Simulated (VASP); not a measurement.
# NaSrGeTeO6 (a cell with a defect) in VASP: single point with PBE

Aim: the single point of NaSrGeTeO6 (a cell with a defect) with PBE.

Program: VASP 6.6.1. These are calculated values, not measurements. Logs are shortened: lines on timing, memory, paths and dates and some standing lists are left out, and cuts for length are marked.

## Step 1: The cell of the first run

The cell holds a defect, 10 atoms: a = 5.382 Å, b = 5.244 Å, c = 5.747 Å, α = 89.23°, β = 92.21°, γ = 61.97°.

## Step 2: Single point, PBE

INCAR

```
PREC = Accurate ; ENCUT = 520
EDIFF = 1E-6 ; ISMEAR = -1
SIGMA = 0.1 ; LREAL = False
LASPH = True ; NELM = 120
ALGO = Normal ; ISIF = 2
LWAVE = False ; LCHARG = True
GGA = PE ; LELF = True
LVHAR = True ; NBANDS = 48
NELECT = 72.0 ; GGA_COMPAT = False
```

KPOINTS

```
Automatic mesh
0
Gamma
  4 4 3
  0.5 0 0.5
```

POSCAR

```
NaSrGeTeO6
1.0
    2.8022260000      4.5933510000     -0.1025310000
   -2.6669360000      4.5152420000      0.0351250000
   -0.1468490000     -0.0415150000      5.7449590000
Sr O Ge Te Na
1 6 1 1 1
Direct
    0.9850840000      0.0486300000      0.9781490000
    0.3874920000      0.6486890000      0.2801560000
    0.9786680000      0.3667940000      0.3046030000
    0.6193190000      0.9837650000      0.3336490000
    0.9674630000      0.6408510000      0.6681140000
    0.6176340000      0.3823150000      0.7090250000
    0.3818120000      0.9753750000      0.6937840000
    0.6659260000      0.6596940000      0.5186110000
    0.2898630000      0.3368710000      0.4949870000
    0.9248490000      0.9767300000      0.4782610000
```

Potentials or basis: VASP PAW PBE potentials, release 64 (Sr_sv, O, Ge_d, Te, Na_pv).

Command:

```console
$ cat potpaw_PBE.64/Sr_sv/POTCAR potpaw_PBE.64/O/POTCAR potpaw_PBE.64/Ge_d/POTCAR potpaw_PBE.64/Te/POTCAR potpaw_PBE.64/Na_pv/POTCAR > POTCAR
$ mpirun -np 1 vasp_std > vasp.out
```

OUTCAR:

```text
PREC = Accurate
   ENCUT = 520
   EDIFF = 1E-6
   ISMEAR = -1
   LREAL = False
   LASPH = True
   NELM = 120
   ISIF = 2
   GGA = PE
   NELECT = 72.0

 ion  position               nearest neighbor table
   1  0.985  0.049  0.978-   6 2.41   3 2.52   7 2.63   2 2.73   5 2.83  10 2.93  10 2.94   4 3.01
                             5 3.52   8 3.80   9 3.91   9 3.98   9 4.21   9 4.36   9 4.38
   2  0.387  0.649  0.280-   8 2.01   9 2.30   1 2.73
   3  0.979  0.367  0.305-   9 1.91   8 2.12   1 2.52
   4  0.619  0.984  0.334-  10 1.80   8 1.90   9 2.13   1 3.01
   5  0.967  0.641  0.668-   8 1.77  10 1.97   9 2.03   1 2.83   1 3.52
   6  0.618  0.382  0.709-   8 1.93   9 2.22   1 2.41
   7  0.382  0.975  0.694-   8 1.97   9 2.04   1 2.63
   8  0.666  0.660  0.519-   5 1.77   4 1.90   6 1.93   7 1.97   2 2.01   3 2.12  10 2.64   9 2.98
                             9 3.15   9 3.19   1 3.80
   9  0.290  0.337  0.495-   3 1.91   5 2.03   7 2.04   4 2.13   6 2.22   2 2.30   8 2.98  10 2.98
                            10 3.04   8 3.15   8 3.19   1 3.91   1 3.98   1 4.21   1 4.36   1 4.38
  10  0.925  0.977  0.478-   4 1.80   5 1.97   8 2.64   1 2.93   1 2.94   9 2.98   9 3.04

  LATTYP: Found a triclinic cell.
 ALAT       =     5.2441578649
 B/A-ratio  =     2.0399793743
 C/A-ratio  =     1.0433422853
 COS(alpha) =     0.0023328010
 COS(beta)  =     0.4962179501
 COS(gamma) =     0.7338491047

  Lattice vectors:

 A1 = (   2.6669360000,  -4.5152420000,  -0.0351250000)
 A2 = (   0.0115590000,  -9.0670780000,  -5.6775530000)
 A3 = (   5.4691620000,   0.0781090000,  -0.1376560000)

Analysis of symmetry for initial positions (statically):
=====================================================================
 Subroutine PRICEL returns:
 Original cell was already a primitive cell.

 Routine SETGRP: Setting up the symmetry group for a
 triclinic supercell.

 Subroutine GETGRP returns: Found  1 space group operations
 (whereof  1 operations were pure point group operations)
 out of a pool of  2 trial point group operations.

The static configuration has the point symmetry C_1 .

Analysis of symmetry for dynamics (positions and initial velocities):
=====================================================================
 Subroutine PRICEL returns:
 Original cell was already a primitive cell.

 Routine SETGRP: Setting up the symmetry group for a
 triclinic supercell.

 Subroutine GETGRP returns: Found  1 space group operations
 (whereof  1 operations were pure point group operations)
 out of a pool of  2 trial point group operations.

The dynamic configuration has the point symmetry C_1 .

 Subroutine INISYM returns: Found  1 space group operations
 (whereof  1 operations are pure point group operations),
 and found     1 'primitive' translations

----------------------------------------------------------------------------------------

                                     Primitive cell

  volume of cell :     142.9672

  direct lattice vectors                    reciprocal lattice vectors
     2.802226000  4.593351000 -0.102531000     0.181449572  0.107131420  0.005412266
    -2.666936000  4.515242000  0.035125000    -0.184548312  0.112498644 -0.003904354
    -0.146849000 -0.041515000  5.744959000     0.004366692  0.001224165  0.174186111

  length of vectors
     5.381622113  5.244157865  5.746985474     0.210785154  0.216169536  0.174245137

  position of ions in fractional coordinates (direct lattice)
     0.985084000  0.048630000  0.978149000
     0.387492000  0.648689000  0.280156000
     0.978668000  0.366794000  0.304603000
     0.619319000  0.983765000  0.333649000
     0.967463000  0.640851000  0.668114000
     0.617634000  0.382315000  0.709025000
     0.381812000  0.975375000  0.693784000
     0.665926000  0.659694000  0.518611000
     0.289863000  0.336871000  0.494987000
     0.924849000  0.976730000  0.478261000

  ion indices of the primitive-cell ions
   primitive index   ion index
                 1           1
                 2           2
                 3           3
                 4           4
                 5           5
                 6           6
                 7           7
                 8           8
                 9           9
                10          10

----------------------------------------------------------------------------------------

 KPOINTS: Automatic mesh

Automatic generation of k-mesh.
 Grid dimensions read from file:
 generate k-points for:    4    4    3

 Generating k-lattice:

  Cartesian coordinates                     Fractional coordinates (reciprocal lattice)
     0.045362393  0.026782855  0.001353067     0.250000000 -0.000000000  0.000000000
    -0.046137078  0.028124661 -0.000976089     0.000000000  0.250000000 -0.000000000
     0.001455564  0.000408055  0.058062037     0.000000000  0.000000000  0.333333333

  Length of vectors
     0.052696288  0.054042384  0.058081712

  Shift w.r.t. Gamma in fractional coordinates (k-lattice)
     0.500000000  0.000000000  0.500000000

 Subroutine IBZKPT returns following result:
 ===========================================

 Found     24 irreducible k-points:

 Following reciprocal coordinates:
            Coordinates               Weight
  0.125000 -0.000000  0.166667      2.000000
  0.375000 -0.000000  0.166667      2.000000
 -0.375000  0.000000  0.166667      2.000000
 -0.125000  0.000000  0.166667      2.000000
  0.125000  0.250000  0.166667      2.000000
  0.375000  0.250000  0.166667      2.000000
[... 16 lines left out ...]
  0.125000  0.500000  0.500000      2.000000
  0.375000  0.500000  0.500000      2.000000
   k-points           NKPTS =     24   k-points in BZ     NKDIM =     24   number of bands    NBANDS=     48
   number of dos      NEDOS =    301   number of ions     NIONS =     10
   total plane-waves  NPLWV =  76800
   dimension x,y,z NGX =    40 NGY =   40 NGZ =   48
   dimension x,y,z NGXF=    80 NGYF=   80 NGZF=   96
   ions per type =               1   6   1   1   1
   NGX,Y,Z   is equivalent  to a cutoff of  12.36, 12.68, 13.89 a.u.
   NGXF,Y,Z  is equivalent  to a cutoff of  24.71, 25.36, 27.77 a.u.
 SYSTEM =  unknown system
   PREC   = accura    normal or accurate (medium, high low for compatibility)
   ISTART =      0    job   : 0-new  1-cont  2-samecut
   ICHARG =      2    charge: 1-file 2-atom 10-const
   ISPIN  =      1    spin polarized calculation?
   LNONCOLLINEAR =      F non collinear calculations
   LSORBIT =      F    spin-orbit coupling
   LASPH  =      T    aspherical Exc in radial PAW
   ENCUT  =  520.0 eV  38.22 Ry    6.18 a.u.  10.01  9.75 10.69*2*pi/ulx,y,z
   NELM   =    120;   NELMIN=  2; NELMDL= -5     # of ELM steps
   EDIFF  = 0.1E-05   stopping-criterion for ELM
   LREAL  =      F    real-space projection
   EDIFFG = 0.1E-04   stopping-criterion for IOM
   NSW    =      0    number of steps for IOM
   IBRION =     -1    ionic relax: 0-MD 1-quasi-New 2-CG
   NFREE  =      0    steps in history (QN), initial steepest desc. (CG)
   ISIF   =      2    stress and relaxation
   ISYM   =      2    0-nonsym 1-usesym 2-fastsym
   POTIM  = 0.5000    time-step for ionic-motion
   TEBEG  =    0.0;   TEEND  =   0.0 temperature during run
   PSTRESS=    0.0 pullay stress
   NELECT =      72.0000    total number of electrons
   NUPDOWN=      -1.0000    fix difference up-down
   EMIN   =  10.00;   EMAX   =-10.00  energy-range for DOS
   EFERMI =   0.00;   METHOD = LEGACY
   ISMEAR =    -1;   SIGMA  =   0.10  broadening in eV -4-tet -1-fermi 0-gaus
   EFERMI_NEDOS =   21; number of points for ismear=-14 and -15
   IALGO  =     38    algorithm
   IMIX   =      4    mixing-type and parameters
     AMIX     =   0.40;   BMIX     =  1.00
     AMIX_MAG =   1.60;   BMIX_MAG =  1.00
  volume/ion in A,a.u.               =      14.30        96.48
  Fermi-wavevector in a.u.,A,eV,Ry     =   1.302487  2.461344 23.081921  1.696473
  Thomas-Fermi vector in A             =   2.433552
   LORBIT       =      0    0 simple, 1 ext, 2 COOP (PROOUT), +10 PAW based schemes
   GGA     = PE    functional components
   LHFCALC =     F    Hartree Fock is set to
   AEXX    =    0.0000 exact exchange contribution
   IVDW    =     0    specifies the selected vdW correction
   LEPSILON=     F    determine dielectric tensor
   LRPA    =     F    only Hartree local field effects (RPA)
 non-spin polarized calculation
  energy-cutoff  :      520.00
  volume of cell :      142.97
 maximum number of plane-waves:      3863
   NGX = 19   NGY = 19   NGZ = 21

 number of electron      72.0000003 magnetization

 Free energy of the ion-electron system (eV)
  ---------------------------------------------------
  ext. energy  EPLUGINS =         0.00000000
  ---------------------------------------------------
  free energy    TOTEN  =       -58.36914870 eV

  energy without entropy =      -58.36839755  energy(sigma->0) =      -58.36877312

 E-fermi :   2.8574     XC(G=0):  -9.5814

 val. band max:        2.0751282246   @ k =  -0.3750   0.0000   0.1667
 cond. band min:       3.4546042855   @ k =  -0.1250   0.0000   0.1667
 fundamental gap:      1.3794760609
 Fermi energy:         2.8574386742

 k-point     1 :       0.1250   -0.0000    0.1667
  band No.  band energies     occupation
      1     -30.3316      2.00000
      2     -21.3587      2.00000
      3     -21.2457      2.00000
      4     -21.1037      2.00000
      5     -21.0829      2.00000
      6     -21.0252      2.00000
[... 40 lines left out ...]
     47      11.8572      0.00000
     48      12.2504      0.00000

 k-point     2 :       0.3750   -0.0000    0.1667
  band No.  band energies     occupation
      1     -30.3313      2.00000
      2     -21.3590      2.00000
      3     -21.2454      2.00000
      4     -21.1034      2.00000
      5     -21.0824      2.00000
      6     -21.0250      2.00000
[... 40 lines left out ...]
     47      11.5159      0.00000
     48      11.9041      0.00000

 k-point     3 :      -0.3750    0.0000    0.1667
  band No.  band energies     occupation
      1     -30.3313      2.00000
      2     -21.3590      2.00000
      3     -21.2454      2.00000
      4     -21.1034      2.00000
      5     -21.0824      2.00000
      6     -21.0250      2.00000
[... 40 lines left out ...]
     47      11.5144      0.00000
     48      12.1253      0.00000

 k-point     4 :      -0.1250    0.0000    0.1667
  band No.  band energies     occupation
      1     -30.3316      2.00000
      2     -21.3587      2.00000
      3     -21.2457      2.00000
      4     -21.1037      2.00000
      5     -21.0829      2.00000
      6     -21.0252      2.00000
[... 958 lines left out ...]
     47      11.7247      0.00000
     48      11.9287      0.00000

 k-point    23 :       0.1250    0.5000    0.5000
  band No.  band energies     occupation
      1     -30.3316      2.00000
      2     -21.3596      2.00000
      3     -21.2437      2.00000
      4     -21.1036      2.00000
      5     -21.0823      2.00000
      6     -21.0254      2.00000
[... 40 lines left out ...]
     47      11.5767      0.00000
     48      11.8054      0.00000

 k-point    24 :       0.3750    0.5000    0.5000
  band No.  band energies     occupation
      1     -30.3316      2.00000
      2     -21.3560      2.00000
      3     -21.2443      2.00000
      4     -21.1038      2.00000
      5     -21.0831      2.00000
      6     -21.0250      2.00000
[... 40 lines left out ...]
     47      11.4673      0.00000
     48      11.8191      0.00000

------------------------ aborting loop because EDIFF is reached ----------------------------------------

  FORCE on cell =-STRESS in cart. coord.  units (eV):
  Direction    XX          YY          ZZ          XY          YZ          ZX
  --------------------------------------------------------------------------------------
  -------------------------------------------------------------------------------------
  Total      -11.5575212     -4.2809576     -4.7765169      3.3198168      4.4483084      3.4784474
  in kB     -129.5206005    -47.9750103    -53.5285492     37.2038835     49.8504449     38.9815939
  external PRESSURE =     -77.0080533 kB  Pullay stress =       0.0000000 kB

 VOLUME and BASIS-vectors are now :
 -----------------------------------------------------------------------------
  energy-cutoff  :      520.00
  volume of cell :      142.97
      direct lattice vectors                 reciprocal lattice vectors
     2.802226000  4.593351000 -0.102531000     0.181449572  0.107131420  0.005412266
    -2.666936000  4.515242000  0.035125000    -0.184548312  0.112498644 -0.003904354
    -0.146849000 -0.041515000  5.744959000     0.004366692  0.001224165  0.174186111

 POSITION                                       TOTAL-FORCE (eV/Angst)
 -----------------------------------------------------------------------------------
      2.48709      4.70380      5.52013         0.638840     -0.033376      0.652736
     -0.68531      4.69724      1.59254         0.494115     -2.076325      2.226923
      1.71950      6.13888      1.66247        -0.228915     -0.140777      0.370814
     -0.93716      7.27284      1.88786        -3.552730     -2.708508     -2.391716
      0.90383      7.30976      3.76160         2.968300      0.466100      2.301072
      0.60702      4.53382      4.02342        -0.824563     -0.620209     -1.640185
     -1.63322      6.12905      3.98087        -1.751686      0.240262      0.053301
      0.03056      6.01598      2.93429        -2.759559     -3.402099     -1.922525
     -0.15884      2.83195      2.82579         3.596156      2.443698     -0.552884
     -0.08347      8.63847      2.68707         1.420042      5.831233      0.902464
 -----------------------------------------------------------------------------------
    total drift:                               -0.000586     -0.000123     -0.000738

  FREE ENERGIE OF THE ION-ELECTRON SYSTEM (eV)
  ---------------------------------------------------
  free  energy   TOTEN  =       -58.3691486974 eV

  energy  without entropy=      -58.3683975464  energy(sigma->0) =      -58.36877312
```

Run time: 3.3 min. Hardware: 1 thread of Intel Xeon 8481C, shared host; peak memory 0.37 GiB.

Results:

```
Free energy   : -58.3691 eV
Largest force : 6.069 eV/Å
```

Forces in eV/Å, atoms in the order of the input:
```
Sr   0.639 -0.033  0.653
O    0.494 -2.076  2.227
O   -0.229 -0.141  0.371
O   -3.553 -2.709 -2.392
O    2.968  0.466  2.301
O   -0.825 -0.620 -1.640
O   -1.752  0.240  0.053
Ge  -2.760 -3.402 -1.923
Te   3.596  2.444 -0.553
Na   1.420  5.831  0.902
```

Levels at points of the mesh, in eV from the Fermi level:
| k point | band 32 | band 33 | band 34 | band 35 | band 36 | band 37 | band 38 | band 39 | band 40 | band 41 |
| --- | --- | --- | --- | --- | --- | --- | --- | --- | --- | --- |
| (0.12, 0.00, 0.17) | -1.76 | -1.54 | -1.24 | -1.07 | -0.89 | 0.65 | 4.12 | 4.32 | 5.49 | 5.93 |

Caveat: the cell carries a net charge on a neutralising background, which shifts energy and pressure; the cell is charged against a uniform background, so pressure and absolute levels hang on convention; spin-orbit coupling is left out, which moves the levels of the heavy elements.
